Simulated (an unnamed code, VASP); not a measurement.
Two plane-wave programs on NaB12

```xyz
13
Lattice="-3.3186 3.3186 2.6987 3.3186 -3.3186 2.6987 3.3186 3.3186 -2.6987" Properties=species:S:1:pos:R:3 pbc="T T T"
Na    0.0000    0.0000    2.6987
B     1.0429    2.4513    0.0000
B     2.2756    0.8673    2.6987
B     4.1858    1.0429    0.0000
B    -0.8673    2.2756    2.6987
B     2.2756   -0.8673    2.6987
B     1.0429    4.1858    0.0000
B     2.4513    1.0429    0.0000
B     0.8673    2.2756    2.6987
B     5.4813    0.0000    0.0000
B     1.1558    0.0000    0.0000
B     0.0000    5.4813    0.0000
B     0.0000    1.1558    0.0000
```

Alike in both runs: functional PBE; k mesh 10 × 10 × 10; occupations gaussian, width 0.1 eV; no spin polarisation.

The unnamed code relaxed the structure, and its values are those at the end. VASP's run is a single point on that final structure, the one shown.

|  | VASP | unnamed code |
| --- | --- | --- |
| version | VASP 6.6.1 | unnamed code |
| potentials or method | VASP PAW PBE potentials, release 64 (Na_pv, B) | scalar-relativistic, plane waves, PAW |
| plane-wave cutoff (eV) | 520 | 420 |
| valence electrons in the cell | 43 | 45 |

|  | VASP | unnamed code | unnamed code less VASP |
| --- | --- | --- | --- |
| gap on the k mesh at the Fermi level (eV) | none | none | - |
| pressure (GPa) | 0.0 | 0.0 | -0.04 |

A gap of «none» marks a metal or a gap that the smearing closes. VASP's potentials hold 43 valence electrons a cell and the unnamed code's 45, so a difference there can come from the potentials and not from the codes.

Run times:

- unnamed code: 173 s of wall time on 1 thread of an Arm Neoverse V2, started by `dft run input.yaml --threads 1 --pin off --max-ram 2560MiB --backend cpu --events-out ev --progress --plain --runs-dir out`.

Each time is that of a single run on a shared host, so it is rough. The unnamed code's time covers its whole relaxation, of 9 steps. The unnamed code was a development build. These times show the scale of the cost.
